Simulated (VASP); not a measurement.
Wanted: the native input for a VASP 6.6.1 run.

| Quantity | Value |
| --- | --- |
| Task | relaxation of cell and atoms |
| Functional | PBE |
| Potentials or basis | VASP PAW PBE potentials, release 64 (Te, P) |
| Cutoff | 500 eV |
| k mesh | 6 × 6 × 6 |
| Occupations | gaussian, width 0.1 eV |
| Spin | no spin polarisation |
| Dipole correction | no |
| Further INCAR settings | ALGO = Normal; EDIFF = 1e-07; IBRION = 2; EDIFFG = -0.04; NSW = 90; ISIF = 3 |

The structure of Te2P lies in POSCAR:

```
Te2P
1.0
    5.2282493014      0.0000000000      0.0000000000
   -2.6141246507      4.5277967123      0.0000000000
    0.0000000000      0.0000000000      3.1620388002
Te P
2 1
Direct
    0.3333333333      0.6666666667      0.5000000000
    0.6666666667      0.3333333333      0.5000000000
    0.0000000000      0.0000000000      0.0000000000
```

One way to write it, as run:

INCAR

```
SYSTEM = Te2P
PREC = Accurate
ENCUT = 500
EDIFF = 1E-7
ISMEAR = 0
SIGMA = 0.1
LREAL = .FALSE.
LASPH = .TRUE.
NELM = 120
ALGO = Normal
ISIF = 3
LWAVE = .FALSE.
LCHARG = .FALSE.
GGA = PE
IBRION = 2
NSW = 90
EDIFFG = -0.04
GGA_COMPAT = .FALSE.
NELMIN = 4
```

KPOINTS

```
regular mesh
0
G
  6 6 6
  0 0 0
```

Potentials or basis: VASP PAW PBE potentials, release 64 (Te, P).

Command:

```console
$ cat potpaw_PBE.64/Te/POTCAR potpaw_PBE.64/P/POTCAR > POTCAR
$ mpirun -np 1 vasp_std > vasp.out
```

It gave:

```yaml
Relaxed_volume: 24.61 Å³/atom
Relaxed_cell: a = 5.240 Å, b = 5.240 Å, c = 3.105 Å, α = 90.00°, β = 90.00°, γ = 120.00°
Space_group_after_relaxing_to_0.1_Å: P6/mmm (No. 191)
Energy_gained_by_relaxing: 3.6 meV/atom
Ionic_steps: 2
Pressure_after_relaxing: 0.2 GPa
```

Caveat: the highest band is partly filled, so the run has too few bands.

Run time: 37 s on 1 thread of Intel Xeon 8481C, with other jobs on the host, peak memory 0.2 GiB.
